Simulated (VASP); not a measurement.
# SiC (P6_3mc) in VASP: a series of runs

The runs below take SiC through single point, with revPBE, LDA.

All numbers are computed with VASP 6.6.1; they aren't measurements. Logs are shortened: lines on timing, memory, paths and dates and some standing lists are left out, and cuts for length are marked.

## 1. The cell of the first run

Symmetry: P6_3mc, No. 186, hexagonal system. The conventional cell has a = 3.076 Å, b = 3.076 Å, c = 5.048 Å, α = 90.00°, β = 90.00°, γ = 120.00°. Within 2.5 Å of Si (site symmetry 3m) lie 4 C at 1.87 to 1.94 Å. C (site symmetry 3m) has 4 Si at 1.87 to 1.94 Å within 2.5 Å.

## 2. Single point, revPBE

INCAR reads:

```
SYSTEM = SiC
PREC     = Accurate       ! precision mode
ENCUT    = 600            ! plane-wave cutoff, eV
EDIFF    = 1E-6           ! SCF threshold, eV
ISMEAR   = 0              ! smearing method
SIGMA    = 0.01           ! smearing width, eV
LREAL    = .FALSE.        ! projectors in reciprocal space
LASPH    = .TRUE.         ! aspherical terms in the spheres
NELM     = 120            ! most SCF steps
ALGO     = Normal         ! electronic algorithm
ISIF     = 2              ! what is computed and relaxed
LWAVE    = .FALSE.        ! write WAVECAR
LCHARG   = .TRUE.         ! write CHGCAR
GGA      = RE             ! functional
LELF     = .TRUE.         ! ELF
LVHAR    = .TRUE.       
NBANDS   = 16             ! bands
GGA_COMPAT= .FALSE.
```

KPOINTS reads:

```
regular mesh
0
G
  12 12 4
  0 0 0
```

POSCAR reads:

```
SiC
1.0
    3.0760000000      0.0000000000      0.0000000000
   -1.5380000000      2.6638941420      0.0000000000
    0.0000000000      0.0000000000      5.0480000000
Si C
2 2
Direct
    0.3333333333      0.6666666667      0.0000000000
    0.6666666667      0.3333333333      0.5000000000
    0.3333333333      0.6666666667      0.3850000000
    0.6666666667      0.3333333333      0.8850000000
```

Potentials or basis: VASP PAW PBE potentials, release 64 (Si, C).

The run is started by

```sh
cat potpaw_PBE.64/Si/POTCAR potpaw_PBE.64/C/POTCAR > POTCAR
mpirun -np 1 vasp_std > vasp.out
```

OUTCAR:

```text
SYSTEM = SiC
   PREC = Accurate
   ENCUT = 600
   EDIFF = 1E-6
   ISMEAR = 0
   LREAL = .FALSE.
   LASPH = .TRUE.
   NELM = 120
   ISIF = 2
   GGA = RE

 ion  position               nearest neighbor table
   1  0.333  0.667  0.000-   4 1.87   4 1.87   4 1.87   3 1.94   2 3.09   2 3.09   2 3.09   2 3.09
                             2 3.09   2 3.09
   2  0.667  0.333  0.500-   3 1.87   3 1.87   3 1.87   4 1.94   1 3.09   1 3.09   1 3.09   1 3.09
                             1 3.09   1 3.09
   3  0.333  0.667  0.385-   2 1.87   2 1.87   2 1.87   1 1.94
   4  0.667  0.333  0.885-   1 1.87   1 1.87   1 1.87   2 1.94

  LATTYP: Found a hexagonal cell.
 ALAT       =     3.0760000000
 C/A-ratio  =     1.6410923277

  Lattice vectors:

 A1 = (   3.0760000000,   0.0000000000,   0.0000000000)
 A2 = (  -1.5380000000,   2.6638941420,   0.0000000000)
 A3 = (   0.0000000000,   0.0000000000,   5.0480000000)

Analysis of symmetry for initial positions (statically):
=====================================================================
 Subroutine PRICEL returns:
 Original cell was already a primitive cell.

 Routine SETGRP: Setting up the symmetry group for a
 hexagonal supercell.

 Subroutine GETGRP returns: Found 12 space group operations
 (whereof  6 operations were pure point group operations)
 out of a pool of 24 trial point group operations.

The static configuration has the point symmetry C_3v.
 The point group associated with its full space group is C_6v.

Analysis of symmetry for dynamics (positions and initial velocities):
=====================================================================
 Subroutine PRICEL returns:
 Original cell was already a primitive cell.

 Routine SETGRP: Setting up the symmetry group for a
 hexagonal supercell.

 Subroutine GETGRP returns: Found 12 space group operations
 (whereof  6 operations were pure point group operations)
 out of a pool of 24 trial point group operations.

The dynamic configuration has the point symmetry C_3v.
 The point group associated with its full space group is C_6v.

 Subroutine INISYM returns: Found 12 space group operations
 (whereof  6 operations are pure point group operations),
 and found     1 'primitive' translations

----------------------------------------------------------------------------------------

                                     Primitive cell

  volume of cell :      41.3640

  direct lattice vectors                    reciprocal lattice vectors
     3.076000000  0.000000000  0.000000000     0.325097529  0.187695146  0.000000000
    -1.538000000  2.663894142  0.000000000     0.000000000  0.375390292  0.000000000
     0.000000000  0.000000000  5.048000000     0.000000000  0.000000000  0.198098257

  length of vectors
     3.076000000  3.076000000  5.048000000     0.375390292  0.375390292  0.198098257

  position of ions in fractional coordinates (direct lattice)
     0.333333333  0.666666667  0.000000000
     0.666666667  0.333333333  0.500000000
     0.333333333  0.666666667  0.385000000
     0.666666667  0.333333333  0.885000000

  ion indices of the primitive-cell ions
   primitive index   ion index
                 1           1
                 2           2
                 3           3
                 4           4

----------------------------------------------------------------------------------------

 KPOINTS: regular mesh

Automatic generation of k-mesh.
 Grid dimensions read from file:
 generate k-points for:   12   12    4

 Generating k-lattice:

  Cartesian coordinates                     Fractional coordinates (reciprocal lattice)
     0.027091461  0.015641262  0.000000000     0.083333333  0.000000000  0.000000000
     0.000000000  0.031282524  0.000000000     0.000000000  0.083333333  0.000000000
     0.000000000  0.000000000  0.049524564     0.000000000  0.000000000  0.250000000

  Length of vectors
     0.031282524  0.031282524  0.049524564

  Shift w.r.t. Gamma in fractional coordinates (k-lattice)
     0.000000000  0.000000000  0.000000000

 Subroutine IBZKPT returns following result:
 ===========================================

 Found     57 irreducible k-points:

 Following reciprocal coordinates:
            Coordinates               Weight
  0.000000  0.000000  0.000000      1.000000
  0.083333 -0.000000  0.000000      6.000000
  0.166667  0.000000  0.000000      6.000000
  0.250000 -0.000000  0.000000      6.000000
  0.333333 -0.000000  0.000000      6.000000
  0.416667  0.000000  0.000000      6.000000
[... 16 lines left out ...]
  0.250000 -0.000000  0.250000     12.000000
  0.333333 -0.000000  0.250000     12.000000
 [... further k-points ...]
   k-points           NKPTS =     57   k-points in BZ     NKDIM =     57   number of bands    NBANDS=     16
   number of dos      NEDOS =    301   number of ions     NIONS =      4
   total plane-waves  NPLWV =  31360
   dimension x,y,z NGX =    28 NGY =   28 NGZ =   40
   dimension x,y,z NGXF=    56 NGYF=   56 NGZF=   80
   ions per type =               2   2
   NGX,Y,Z   is equivalent  to a cutoff of  15.13, 15.13, 13.17 a.u.
   NGXF,Y,Z  is equivalent  to a cutoff of  30.27, 30.27, 26.35 a.u.
 SYSTEM =  SiC
   PREC   = accura    normal or accurate (medium, high low for compatibility)
   ISTART =      0    job   : 0-new  1-cont  2-samecut
   ICHARG =      2    charge: 1-file 2-atom 10-const
   ISPIN  =      1    spin polarized calculation?
   LNONCOLLINEAR =      F non collinear calculations
   LSORBIT =      F    spin-orbit coupling
   LASPH  =      T    aspherical Exc in radial PAW
   ENCUT  =  600.0 eV  44.10 Ry    6.64 a.u.   6.14  6.14 10.08*2*pi/ulx,y,z
   NELM   =    120;   NELMIN=  2; NELMDL= -5     # of ELM steps
   EDIFF  = 0.1E-05   stopping-criterion for ELM
   LREAL  =      F    real-space projection
   EDIFFG = 0.1E-04   stopping-criterion for IOM
   NSW    =      0    number of steps for IOM
   IBRION =     -1    ionic relax: 0-MD 1-quasi-New 2-CG
   NFREE  =      0    steps in history (QN), initial steepest desc. (CG)
   ISIF   =      2    stress and relaxation
   ISYM   =      2    0-nonsym 1-usesym 2-fastsym
   POTIM  = 0.5000    time-step for ionic-motion
   TEBEG  =    0.0;   TEEND  =   0.0 temperature during run
   PSTRESS=    0.0 pullay stress
   NELECT =      16.0000    total number of electrons
   NUPDOWN=      -1.0000    fix difference up-down
   EMIN   =  10.00;   EMAX   =-10.00  energy-range for DOS
   EFERMI =   0.00;   METHOD = LEGACY
   ISMEAR =     0;   SIGMA  =   0.01  broadening in eV -4-tet -1-fermi 0-gaus
   EFERMI_NEDOS =   21; number of points for ismear=-14 and -15
   IALGO  =     38    algorithm
   IMIX   =      4    mixing-type and parameters
     AMIX     =   0.40;   BMIX     =  1.00
     AMIX_MAG =   1.60;   BMIX_MAG =  1.00
  volume/ion in A,a.u.               =      10.34        69.78
  Fermi-wavevector in a.u.,A,eV,Ry     =   1.192817  2.254098 19.358549  1.422813
  Thomas-Fermi vector in A             =   2.328847
   LORBIT       =      0    0 simple, 1 ext, 2 COOP (PROOUT), +10 PAW based schemes
   GGA     = RE    functional components
   LHFCALC =     F    Hartree Fock is set to
   AEXX    =    0.0000 exact exchange contribution
   IVDW    =     0    specifies the selected vdW correction
   LEPSILON=     F    determine dielectric tensor
   LRPA    =     F    only Hartree local field effects (RPA)
 non-spin polarized calculation
 Gauss-broadening in eV      SIGMA  =   0.01
  energy-cutoff  :      600.00
  volume of cell :       41.36
 maximum number of plane-waves:      1404
 NGX is ok and might be reduce to    28

 number of electron      16.0000001 magnetization

 Free energy of the ion-electron system (eV)
  ---------------------------------------------------
  ext. energy  EPLUGINS =         0.00000000
  ---------------------------------------------------
  free energy    TOTEN  =       -28.84100139 eV

  energy without entropy =      -28.84100139  energy(sigma->0) =      -28.84100139

 E-fermi :   8.5459     XC(G=0): -11.3012

 val. band max:        8.4769134472   @ k =   0.0000   0.0000   0.0000
 cond. band min:      10.8259125402   @ k =   0.3333   0.3333   0.0000
 fundamental gap:      2.3489990929
 Fermi energy:         8.5459400138

 k-point     1 :       0.0000    0.0000    0.0000
  band No.  band energies     occupation
      1      -7.2634      2.00000
      2      -3.7748      2.00000
      3      -0.2049      2.00000
      4       6.9230      2.00000
      5       6.9230      2.00000
      6       8.2007      2.00000
[... 8 lines left out ...]
     15      17.2031      0.00000
     16      19.8854      0.00000

 k-point     2 :       0.0833   -0.0000    0.0000
  band No.  band energies     occupation
      1      -7.1428      2.00000
      2      -3.6715      2.00000
      3      -0.0927      2.00000
      4       6.2474      2.00000
      5       6.7157      2.00000
      6       7.7491      2.00000
[... 8 lines left out ...]
     15      17.5169      0.00000
     16      18.7800      0.00000

 k-point     3 :       0.1667    0.0000    0.0000
  band No.  band energies     occupation
      1      -6.7844      2.00000
      2      -3.3703      2.00000
      3       0.2348      2.00000
      4       4.7696      2.00000
      5       6.2449      2.00000
      6       6.6377      2.00000
[... 8 lines left out ...]
     15      17.8026      0.00000
     16      18.2033      0.00000

 k-point     4 :       0.2500   -0.0000    0.0000
  band No.  band energies     occupation
      1      -6.1993      2.00000
      2      -2.9072      2.00000
      3       0.7290      2.00000
      4       3.1532      2.00000
      5       5.2559      2.00000
      6       5.7324      2.00000
[... 8 lines left out ...]
     15      18.3069      0.00000
     16      19.0634      0.00000

 k-point     5 :       0.3333   -0.0000    0.0000
  band No.  band energies     occupation
      1      -5.4157      2.00000
      2      -2.3997      2.00000
      3       0.9855      2.00000
      4       2.1255      2.00000
      5       3.8496      2.00000
      6       5.3077      2.00000
[... 8 lines left out ...]
     15      19.1694      0.00000
     16      20.3337      0.00000

 k-point     6 :       0.4167    0.0000    0.0000
  band No.  band energies     occupation
      1      -4.5188      2.00000
      2      -2.2279      2.00000
      3       0.4823      2.00000
      4       2.4557      2.00000
      5       2.7348      2.00000
      6       5.0342      2.00000
[... 8 lines left out ...]
     15      19.2622      0.00000
     16      20.4654      0.00000
[... 267 lines left out ...]
 k-point    21 :       0.0833   -0.0000    0.2500
  band No.  band energies     occupation
      1      -6.8408      2.00000
      2      -4.6344      2.00000
      3       1.3594      2.00000
      4       6.4422      2.00000
      5       6.7749      2.00000
      6       6.8916      2.00000
[... 8 lines left out ...]
     15      16.9502      0.00000
     16      19.2618      0.00000

 k-point    22 :       0.1667    0.0000    0.2500
  band No.  band energies     occupation
      1      -6.4849      2.00000
      2      -4.3068      2.00000
      3       1.6128      2.00000
      4       5.0402      2.00000
      5       5.9447      2.00000
      6       6.4415      2.00000
[... 8 lines left out ...]
     15      17.8226      0.00000
     16      19.0030      0.00000

 k-point    23 :       0.2500   -0.0000    0.2500
  band No.  band energies     occupation
      1      -5.9047      2.00000
      2      -3.7862      2.00000
      3       1.8274      2.00000
      4       3.6466      2.00000
      5       4.5600      2.00000
      6       5.9446      2.00000
[... 8 lines left out ...]
     15      18.9334      0.00000
     16      19.3283      0.00000

 k-point    24 :       0.3333   -0.0000    0.2500
  band No.  band energies     occupation
      1      -5.1305      2.00000
      2      -3.1416      2.00000
      3       1.1721      2.00000
      4       3.0091      2.00000
      5       3.4578      2.00000
      6       5.5294      2.00000
[... 8 lines left out ...]
     15      19.8949      0.00000
     16      20.1494      0.00000

 [... further k-points ...]

------------------------ aborting loop because EDIFF is reached ----------------------------------------

  FORCE on cell =-STRESS in cart. coord.  units (eV):
  Direction    XX          YY          ZZ          XY          YZ          ZX
  --------------------------------------------------------------------------------------
  -------------------------------------------------------------------------------------
  Total        1.8854459      1.8854459      0.5589796      0.0000000      0.0000000      0.0000000
  in kB       73.0301218     73.0301218     21.6512969      0.0000000      0.0000000      0.0000000
  external PRESSURE =      55.9038468 kB  Pullay stress =       0.0000000 kB

 VOLUME and BASIS-vectors are now :
 -----------------------------------------------------------------------------
  energy-cutoff  :      600.00
  volume of cell :       41.36
      direct lattice vectors                 reciprocal lattice vectors
     3.076000000  0.000000000  0.000000000     0.325097529  0.187695146  0.000000000
    -1.538000000  2.663894142  0.000000000     0.000000000  0.375390292  0.000000000
     0.000000000  0.000000000  5.048000000     0.000000000  0.000000000  0.198098257

 POSITION                                       TOTAL-FORCE (eV/Angst)
 -----------------------------------------------------------------------------------
     -0.00000      1.77593      0.00000         0.000000     -0.000000      0.755966
      1.53800      0.88796      2.52400        -0.000000      0.000000      0.755966
     -0.00000      1.77593      1.94348         0.000000      0.000000     -0.755966
      1.53800      0.88796      4.46748        -0.000000     -0.000000     -0.755966
 -----------------------------------------------------------------------------------
    total drift:                               -0.000000      0.000000     -0.000276

  FREE ENERGIE OF THE ION-ELECTRON SYSTEM (eV)
  ---------------------------------------------------
  free  energy   TOTEN  =       -28.8410013949 eV

  energy  without entropy=      -28.8410013949  energy(sigma->0) =      -28.84100139
```

It took 21 s on 1 thread of Intel Xeon 8481C, shared host; peak memory 0.19 GiB.

What came out:

```
Free energy            : -28.8410 eV
Pressure               : 5.6 GPa
Largest force          : 0.756 eV/Å
Band gap on the k mesh : 2.35 eV (least direct gap 4.10 eV)
```

Forces in eV/Å, atoms in the order of the input:
```
Si   0.000  0.000  0.756
Si   0.000  0.000  0.756
C    0.000  0.000 -0.756
C    0.000  0.000 -0.756
```

Stress tensor (GPa, compression positive):
```
7.30 0.00 0.00
0.00 7.30 0.00
0.00 0.00 2.17
```

Caveat: the stress differs along the axes, from 2 to 7 GPa; the PAW data sets were made with another functional, which shifts forces and pressure a little. As with any semilocal functional, this revPBE gap is likely too small.

## 3. Single point, LDA

INCAR reads:

```
ALGO = Normal
EDIFF = 1E-6
ENCUT = 600
GGA_COMPAT = F
ISIF = 2
ISMEAR = 0
LASPH = T
LCHARG = F
LREAL = F
LWAVE = F
NBANDS = 16
NELM = 120
PREC = Accurate
SIGMA = 0.01
```

KPOINTS reads:

```
k-points
0
Gamma
  12 12 4
```

POSCAR is that of step 2.

Potentials or basis: VASP PAW LDA potentials, release 64 (Si, C).

The run is started by

```sh
cat potpaw_LDA.64/Si/POTCAR potpaw_LDA.64/C/POTCAR > POTCAR
mpirun -np 1 vasp_std > vasp.out
```

It took 35 s on 1 thread of Intel Xeon (Emerald Rapids), shared host; peak memory 0.17 GiB.

The run converged. Its results:

- Free energy: -33.2373 eV
- Pressure: -3.8 GPa
- Largest force: 0.733 eV/Å
- Band gap on the k mesh: 2.20 eV (least direct gap 3.98 eV)

Forces on the atoms (eV/Å):
```
Si   0.000  0.000  0.733
Si   0.000  0.000  0.733
C    0.000  0.000 -0.733
C    0.000  0.000 -0.733
```

Stress tensor (GPa, compression positive):
```
-2.33  0.00  0.00
 0.00 -2.33  0.00
 0.00  0.00 -6.61
```

Levels at points of the mesh, in eV from the valence-band top:
| k point | band 4 | band 5 | band 6 | band 7 | band 8 | band 9 | band 10 | band 11 | band 12 | band 13 |
| --- | --- | --- | --- | --- | --- | --- | --- | --- | --- | --- |
| (0.00, 0.00, 0.00) | -1.55 | -1.55 | -0.27 | -0.27 | 0.00 | 4.59 | 6.04 | 6.40 | 6.40 | 7.46 |
| (0.50, 0.00, 0.00) | -6.53 | -5.44 | -3.54 | -3.29 | -1.48 | 2.49 | 4.12 | 6.67 | 7.12 | 9.58 |
| (0.00, 0.00, 0.50) | -4.43 | -0.96 | -0.96 | -0.96 | -0.96 | 5.65 | 5.65 | 7.07 | 7.07 | 7.07 |
| (0.50, 0.00, 0.50) | -8.46 | -2.69 | -2.69 | -2.34 | -2.34 | 3.10 | 3.10 | 4.89 | 4.89 | 10.27 |

Caveat: the cell stands under tension. A k mesh can miss the band edges.
